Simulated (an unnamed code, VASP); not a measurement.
One calculation of FeNi3, two programs

The input INCAR:

```
SYSTEM = FeNi3
PREC = Accurate
ENCUT = 520
EDIFF = 1E-6
ISMEAR = 0
SIGMA = 0.1
LREAL = .FALSE.
LASPH = .TRUE.
NELM = 80
ALGO = Fast
ISIF = 2
LWAVE = .FALSE.
LCHARG = .FALSE.
GGA = PS
NBANDS = 27
```

Contents of KPOINTS:

```
Automatic mesh
0
G
  16 16 16
  0 0 0
```

Contents of POSCAR:

```
FeNi3
1.0
   -1.7185440316      1.7185440316      3.4425676286
    1.7185440316     -1.7185440316      3.4425676286
    1.7185440316      1.7185440316     -3.4425676286
Fe Ni
1 3
Direct
    0.0000000000      0.0000000000      0.0000000000
    0.5000000000      0.5000000000      0.0000000000
    0.7500000000      0.2500000000      0.5000000000
    0.2500000000      0.7500000000      0.5000000000
```

Input for the unnamed code:

```yaml
crystal:
  lattice:
    - [-1.7185440316, 1.7185440316, 3.4425676286]
    - [1.7185440316, -1.7185440316, 3.4425676286]
    - [1.7185440316, 1.7185440316, -3.4425676286]
  atoms:
    - { symbol: Fe, position: [0.0, 0.0, 0.0] }
    - { symbol: Ni, position: [0.5, 0.5, 0.0] }
    - { symbol: Ni, position: [0.75, 0.25, 0.5] }
    - { symbol: Ni, position: [0.25, 0.75, 0.5] }
basis:
  ecutwfc: 420
kpoints:
  mp_grid: { grid: [16, 16, 16] }
hamiltonian:
  xc: pbesol
scf:
  occupations: { method: gaussian, width: 0.1 }
  lower_state_search: "off"
output:
  forces: true
  stress: true
  eigenvalues: true
  write_density: true
  write_potential: true
  elf: true
  volumetric_format: npy
```

Alike in both runs: task single point; functional PBEsol; k mesh 16 × 16 × 16; occupations gaussian, width 0.1 eV; no spin polarisation.

|  | VASP | unnamed code |
| --- | --- | --- |
| version | VASP 6.6.1 | unnamed code |
| potentials or method | VASP PAW PBE potentials, release 64 (Fe, Ni) | scalar-relativistic, plane waves, PAW |
| plane-wave cutoff (eV) | 520 | 420 |
| valence electrons in the cell | 38 | 70 |

VASP gave:

```
gap on the k mesh at the Fermi level (eV)                     : none
pressure (GPa)                                                : 0.8
traceless stress, the component that is largest in VASP (GPa) : -0.12
```

Question: Estimate the unnamed code's values.

Answer: gap on the k mesh at the Fermi level (eV): none; pressure (GPa): 0.9; traceless stress, the component that is largest in VASP (GPa): -0.12.

VASP's potentials were made for PBE, not for PBEsol. A gap of «none» marks a metal or a gap that the smearing closes. VASP's potentials hold 38 valence electrons a cell and the unnamed code's 70, so a difference there can come from the potentials and not from the codes.

Time and hardware:

|  | unnamed code | VASP |
| --- | --- | --- |
| wall time | 43 s | not given |
| run on | 1 thread | 1 core |
| processor | Arm Neoverse V2 | Intel Xeon 6975P-C (Granite Rapids) |
| launch command | `dft run input.yaml --threads 1 --pin off --max-ram 2560MiB --backend cpu --events-out ev --progress --plain --runs-dir out` | `mpirun -np 1 vasp_std > vasp.out` |

Each run was timed once on a host shared with other jobs, which can slow it. A time includes anything else that the run computed. The unnamed code was a development build.
